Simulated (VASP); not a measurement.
# Al4VN2 (P1) in VASP: relaxation of cell and atoms with PBE

Aim: the relaxation of cell and atoms of Al4VN2 with PBE.

Everything below comes from runs of VASP 6.6.1. Logs are shortened: lines on timing, memory, paths and dates and some standing lists are left out, and cuts for length are marked.

### 1 The cell of the first run

The typed cell holds 7 atoms: a = 2.802 Å, b = 2.938 Å, c = 11.810 Å, α = 90.06°, β = 90.53°, γ = 120.39°.

### 2 Relaxation of cell and atoms, PBE

The input, INCAR:

```
PREC = Accurate ; ENCUT = 600
EDIFF = 1E-6 ; ISMEAR = 0
SIGMA = 0.2 ; LREAL = F
LASPH = T ; NELM = 80
ALGO = Normal ; ISIF = 3
LWAVE = F ; LCHARG = F
GGA = PE ; IBRION = 2
NSW = 80 ; EDIFFG = -0.025
```

The input, KPOINTS:

```
Automatic mesh
0
Gamma
  12 12 2
```

The input, POSCAR:

```
Al4VN2
1.0
    2.8017913406     -0.0481155989     -0.0130949538
   -1.4425650013      2.5597682789     -0.0013236753
   -0.0537676039     -0.0373185180     11.8100544832
Al V N
4 1 2
Direct
    0.6463519092      0.3254562256      0.2114117159
    0.3357676920      0.6829446432      0.7966984747
    0.3374885907      0.6679496253      0.3972776550
    0.6681851149      0.3110521453      0.5933848357
    0.0465444811      0.0110296668      0.0012405860
    0.6467351851      0.3341597870      0.8880748816
    0.3189270270      0.6674079067      0.1119118511
```

Potentials or basis: VASP PAW PBE potentials, release 64 (Al, V_sv, N).

Launch:

```sh
cat potpaw_PBE.64/Al/POTCAR potpaw_PBE.64/V_sv/POTCAR potpaw_PBE.64/N/POTCAR > POTCAR
mpirun -np 1 vasp_std > vasp.out
```

OUTCAR:

```text
PREC = Accurate
   ENCUT = 600
   EDIFF = 1E-6
   ISMEAR = 0
   LREAL = F
   LASPH = T
   NELM = 80
   ISIF = 3
   GGA = PE
   IBRION = 2
   NSW = 80
   EDIFFG = -0.025

 ion  position               nearest neighbor table
   1  0.646  0.325  0.211-   7 2.02   7 2.04   7 2.04   3 2.74   3 2.74   3 2.77   5 2.86   5 3.04
                             5 3.06
   2  0.336  0.683  0.797-   6 1.97   6 1.97   6 2.00   5 2.87   4 2.88   4 2.89   5 2.95   5 2.97
                             4 2.98
   3  0.337  0.668  0.397-   1 2.74   1 2.74   1 2.77   4 2.82   4 2.84   4 2.88
   4  0.668  0.311  0.593-   3 2.82   3 2.84   3 2.88   2 2.88   2 2.89   2 2.98
   5  0.047  0.011  0.001-   6 1.99   7 2.02   7 2.12   6 2.17   7 2.20   6 2.23   1 2.86   2 2.87
                             2 2.95   2 2.97   1 3.04   1 3.06
   6  0.647  0.334  0.888-   2 1.97   2 1.97   5 1.99   2 2.00   5 2.17   5 2.23
   7  0.319  0.667  0.112-   1 2.02   5 2.02   1 2.04   1 2.04   5 2.12   5 2.20

  LATTYP: Found a triclinic cell.
 ALAT       =     2.8558892351
 B/A-ratio  =     0.9812127938
 C/A-ratio  =     4.1353970216
 COS(alpha) =     0.0091706179
 COS(beta)  =     0.0099943977
 COS(gamma) =     0.4607854902

  Lattice vectors:

 A1 = (   1.3592263393,   2.5116526800,  -0.0144186291)
 A2 = (   2.8017913406,  -0.0481155989,  -0.0130949538)
 A3 = (   0.0537676039,   0.0373185180, -11.8100544832)

Analysis of symmetry for initial positions (statically):
=====================================================================
 Subroutine PRICEL returns:
 Original cell was already a primitive cell.

 Routine SETGRP: Setting up the symmetry group for a
 triclinic supercell.

 Subroutine GETGRP returns: Found  1 space group operations
 (whereof  1 operations were pure point group operations)
 out of a pool of  2 trial point group operations.

The static configuration has the point symmetry C_1 .

Analysis of symmetry for dynamics (positions and initial velocities):
=====================================================================
 Subroutine PRICEL returns:
 Original cell was already a primitive cell.

 Routine SETGRP: Setting up the symmetry group for a
 triclinic supercell.

 Subroutine GETGRP returns: Found  1 space group operations
 (whereof  1 operations were pure point group operations)
 out of a pool of  2 trial point group operations.

The dynamic configuration has the point symmetry C_1 .

 Subroutine INISYM returns: Found  1 space group operations
 (whereof  1 operations are pure point group operations),
 and found     1 'primitive' translations

----------------------------------------------------------------------------------------

                                     Primitive cell

  volume of cell :      83.8786

  direct lattice vectors                    reciprocal lattice vectors
     2.801791341 -0.048115599 -0.013094954     0.360413278  0.203113152  0.002282669
    -1.442565001  2.559768279 -0.001323675     0.006780474  0.394482178  0.001277391
    -0.053767604 -0.037318518 11.810054483     0.000400385  0.000269425  0.084676289

  length of vectors
     2.802235055  2.938266356 11.810235837     0.413712333  0.394542514  0.084677664

  position of ions in fractional coordinates (direct lattice)
     0.646351909  0.325456226  0.211411716
     0.335767692  0.682944643  0.796698475
     0.337488591  0.667949625  0.397277655
     0.668185115  0.311052145  0.593384836
     0.046544481  0.011029667  0.001240586
     0.646735185  0.334159787  0.888074882
     0.318927027  0.667407907  0.111911851

  ion indices of the primitive-cell ions
   primitive index   ion index
                 1           1
                 2           2
                 3           3
                 4           4
                 5           5
                 6           6
                 7           7

----------------------------------------------------------------------------------------

 KPOINTS: Automatic mesh

Automatic generation of k-mesh.
 Grid dimensions read from file:
 generate k-points for:   12   12    2

 Generating k-lattice:

  Cartesian coordinates                     Fractional coordinates (reciprocal lattice)
     0.030034440  0.016926096  0.000190222     0.083333333 -0.000000000  0.000000000
     0.000565040  0.032873515  0.000106449    -0.000000000  0.083333333 -0.000000000
     0.000200193  0.000134712  0.042338144    -0.000000000  0.000000000  0.500000000

  Length of vectors
     0.034476028  0.032878543  0.042338832

  Shift w.r.t. Gamma in fractional coordinates (k-lattice)
     0.000000000  0.000000000  0.000000000

 Subroutine IBZKPT returns following result:
 ===========================================

 Found    148 irreducible k-points:

 Following reciprocal coordinates:
            Coordinates               Weight
  0.000000  0.000000  0.000000      1.000000
  0.083333 -0.000000  0.000000      2.000000
  0.166667 -0.000000  0.000000      2.000000
  0.250000 -0.000000  0.000000      2.000000
  0.333333 -0.000000  0.000000      2.000000
  0.416667 -0.000000 -0.000000      2.000000
[... 16 lines left out ...]
  0.250000  0.166667  0.000000      2.000000
  0.333333  0.166667  0.000000      2.000000
 [... further k-points ...]
   k-points           NKPTS =    148   k-points in BZ     NKDIM =    148   number of bands    NBANDS=     21
   number of dos      NEDOS =    301   number of ions     NIONS =      7
   total plane-waves  NPLWV =  55296
   dimension x,y,z NGX =    24 NGY =   24 NGZ =   96
   dimension x,y,z NGXF=    48 NGYF=   48 NGZF=  192
   ions per type =               4   1   2
   NGX,Y,Z   is equivalent  to a cutoff of  14.24, 13.58, 13.51 a.u.
   NGXF,Y,Z  is equivalent  to a cutoff of  28.48, 27.16, 27.03 a.u.
 SYSTEM =  unknown system
   PREC   = accura    normal or accurate (medium, high low for compatibility)
   ISTART =      0    job   : 0-new  1-cont  2-samecut
   ICHARG =      2    charge: 1-file 2-atom 10-const
   ISPIN  =      1    spin polarized calculation?
   LNONCOLLINEAR =      F non collinear calculations
   LSORBIT =      F    spin-orbit coupling
   LASPH  =      T    aspherical Exc in radial PAW
   ENCUT  =  600.0 eV  44.10 Ry    6.64 a.u.   5.60  5.87 23.59*2*pi/ulx,y,z
   NELM   =     80;   NELMIN=  2; NELMDL= -5     # of ELM steps
   EDIFF  = 0.1E-05   stopping-criterion for ELM
   LREAL  =      F    real-space projection
   EDIFFG = -.3E-01   stopping-criterion for IOM
   NSW    =     80    number of steps for IOM
   IBRION =      2    ionic relax: 0-MD 1-quasi-New 2-CG
   NFREE  =      1    steps in history (QN), initial steepest desc. (CG)
   ISIF   =      3    stress and relaxation
   ISYM   =      2    0-nonsym 1-usesym 2-fastsym
   POTIM  = 0.5000    time-step for ionic-motion
   TEBEG  =    0.0;   TEEND  =   0.0 temperature during run
   PSTRESS=    0.0 pullay stress
   NELECT =      35.0000    total number of electrons
   NUPDOWN=      -1.0000    fix difference up-down
   EMIN   =  10.00;   EMAX   =-10.00  energy-range for DOS
   EFERMI =   0.00;   METHOD = LEGACY
   ISMEAR =     0;   SIGMA  =   0.20  broadening in eV -4-tet -1-fermi 0-gaus
   EFERMI_NEDOS =   21; number of points for ismear=-14 and -15
   IALGO  =     38    algorithm
   IMIX   =      4    mixing-type and parameters
     AMIX     =   0.40;   BMIX     =  1.00
     AMIX_MAG =   1.60;   BMIX_MAG =  1.00
  volume/ion in A,a.u.               =      11.98        80.86
  Fermi-wavevector in a.u.,A,eV,Ry     =   1.223340  2.311777 20.361944  1.496561
  Thomas-Fermi vector in A             =   2.358454
   LORBIT       =      0    0 simple, 1 ext, 2 COOP (PROOUT), +10 PAW based schemes
   GGA     = PE    functional components
   LHFCALC =     F    Hartree Fock is set to
   AEXX    =    0.0000 exact exchange contribution
   IVDW    =     0    specifies the selected vdW correction
   LEPSILON=     F    determine dielectric tensor
   LRPA    =     F    only Hartree local field effects (RPA)
 conjugate gradient relaxation of ions
 non-spin polarized calculation
 Gauss-broadening in eV      SIGMA  =   0.20
  energy-cutoff  :      600.00
  volume of cell :       83.88
 maximum number of plane-waves:      2824
   NGX = 11   NGY = 11   NGZ = 47

--------------------------------------- Ionic step        1  -------------------------------------------

 number of electron      35.0000003 magnetization

 Free energy of the ion-electron system (eV)
  ---------------------------------------------------
  ext. energy  EPLUGINS =         0.00000000
  ---------------------------------------------------
  free energy    TOTEN  =       -43.58834850 eV

  energy without entropy =      -43.52795966  energy(sigma->0) =      -43.55815408

------------------------ aborting loop because EDIFF is reached ----------------------------------------

  FORCE on cell =-STRESS in cart. coord.  units (eV):
  Direction    XX          YY          ZZ          XY          YZ          ZX
  --------------------------------------------------------------------------------------
  -------------------------------------------------------------------------------------
  Total        3.4550938     -1.6653944      0.9321740      1.7573892      0.0356972     -0.0256281
  in kB       65.9962662    -31.8109484     17.8055963     33.5681546      0.6818575     -0.4895269
  external PRESSURE =      17.3303047 kB  Pullay stress =       0.0000000 kB
[... 104 lines left out ...]
  FREE ENERGIE OF THE ION-ELECTRON SYSTEM (eV)
  ---------------------------------------------------
  free  energy   TOTEN  =       -43.8540804088 eV

  energy  without entropy=      -43.7908052304  energy(sigma->0) =      -43.82244282

[... ionic steps 4 to 12 ...]

--------------------------------------- Ionic step       13  -------------------------------------------

 number of electron      35.0000004 magnetization

------------------------ aborting loop because EDIFF is reached ----------------------------------------
[... 77 lines left out ...]
--------------------------------------- Ionic step       15  -------------------------------------------

 number of electron      35.0000004 magnetization

 Free energy of the ion-electron system (eV)
  ---------------------------------------------------
  ext. energy  EPLUGINS =         0.00000000
  ---------------------------------------------------
  free energy    TOTEN  =       -43.90107144 eV

  energy without entropy =      -43.83951768  energy(sigma->0) =      -43.87029456

 E-fermi :   9.4708     XC(G=0): -11.2797

 val. band max:        9.4657953509   @ k =  -0.0833   0.0833   0.0000
 cond. band min:       9.4810733694   @ k =   0.3333   0.3333   0.5000
 fundamental gap:      0.0152780185
 Fermi energy:         9.4708251150

 k-point     1 :       0.0000    0.0000    0.0000
  band No.  band energies     occupation
      1     -55.5719      2.00000
      2     -29.5042      2.00000
      3     -29.2269      2.00000
      4     -29.2266      2.00000
      5      -8.5331      2.00000
      6      -7.7972      2.00000
[... 565 lines left out ...]
     20      10.7682      0.00000
     21      10.9560      0.00000

 [... further k-points ...]
[... 5 lines left out ...]
  --------------------------------------------------------------------------------------
  -------------------------------------------------------------------------------------
  Total        0.0110068      0.0378517      0.0289056     -0.0233677      0.0121551      0.0044351
  in kB        0.2086959      0.7176900      0.5480662     -0.4430643      0.2304676      0.0840919
  external PRESSURE =       0.4914840 kB  Pullay stress =       0.0000000 kB
[... 22 lines left out ...]
  FREE ENERGIE OF THE ION-ELECTRON SYSTEM (eV)
  ---------------------------------------------------
  free  energy   TOTEN  =       -43.9010714408 eV

  energy  without entropy=      -43.8395176846  energy(sigma->0) =      -43.87029456

 reached required accuracy - stopping structural energy minimisation
```

Wall time 57 min (1 thread of Oxide Virtual Turin-like, shared host); peak memory 0.44 GiB.

What came out:

- Free energy: -43.9011 eV
- Relaxed volume: 12.07 Å³/atom
- Relaxed cell: a = 2.874 Å, b = 2.873 Å, c = 11.819 Å, α = 89.48°, β = 90.17°, γ = 119.99°
- Space group after relaxing (to 0.1 Å): Cm (No. 8)
- Energy gained by relaxing: 44.7 meV/atom
- Ionic steps: 15
- Pressure after relaxing: 0.0 GPa
- Largest force after relaxing: 0.017 eV/Å
- Band gap on the k mesh: zero (an odd number of electrons rules out a gap without spin polarisation)

Forces in eV/Å, atoms in the order of the input:
```
Al   0.001  0.001  0.006
Al  -0.016 -0.005 -0.004
Al   0.008 -0.010  0.000
Al  -0.001  0.010 -0.001
V   -0.004 -0.006 -0.004
N    0.001  0.004  0.003
N    0.010  0.005  0.000
```

Step by step:
| step | energy change (eV) | largest force (eV/Å) | pressure (GPa) | volume (Å³) |
| --- | --- | --- | --- | --- |
| 1 | 0.0000 | 1.9587 | 1.73 | 83.88 |
| 2 | -0.2647 | 0.5074 | -1.79 | 85.42 |
| 3 | -0.2657 | 0.5184 | -1.94 | 85.53 |
| 4 | -0.2956 | 0.2540 | 1.26 | 83.87 |
| 5 | -0.2957 | 0.2571 | 1.07 | 83.96 |
| 6 | -0.3082 | 0.1056 | 0.15 | 84.46 |
| 7 | -0.3090 | 0.1444 | -0.11 | 84.61 |
| 8 | -0.3112 | 0.0674 | -0.06 | 84.57 |
| 9 | -0.3113 | 0.0936 | -0.04 | 84.56 |
| 10 | -0.3120 | 0.0489 | 0.04 | 84.50 |
| 11 | -0.3123 | 0.0336 | 0.11 | 84.46 |
| 12 | -0.3123 | 0.0359 | 0.13 | 84.44 |
| 13 | -0.3126 | 0.0281 | -0.12 | 84.58 |
| 14 | -0.3126 | 0.0296 | -0.12 | 84.59 |
| 15 | -0.3127 | 0.0171 | 0.05 | 84.50 |

Final structure:
```
Al V N
1.0
     2.87371    0.00061   -0.00414
    -1.43643    2.48762    0.01288
    -0.01879    0.05119   11.81920
Al V N
4 1 2
Cartesian
  1.4283 0.8329 2.4201
  -0.0249 1.7249 9.4087
  0.0053 1.6695 4.7714
  1.4599 0.8161 7.0547
  2.8629 0.0133 -0.0035
  1.4080 0.8970 10.4770
  -0.0103 1.6652 1.3512
```

Caveat: the run has no spin polarisation.
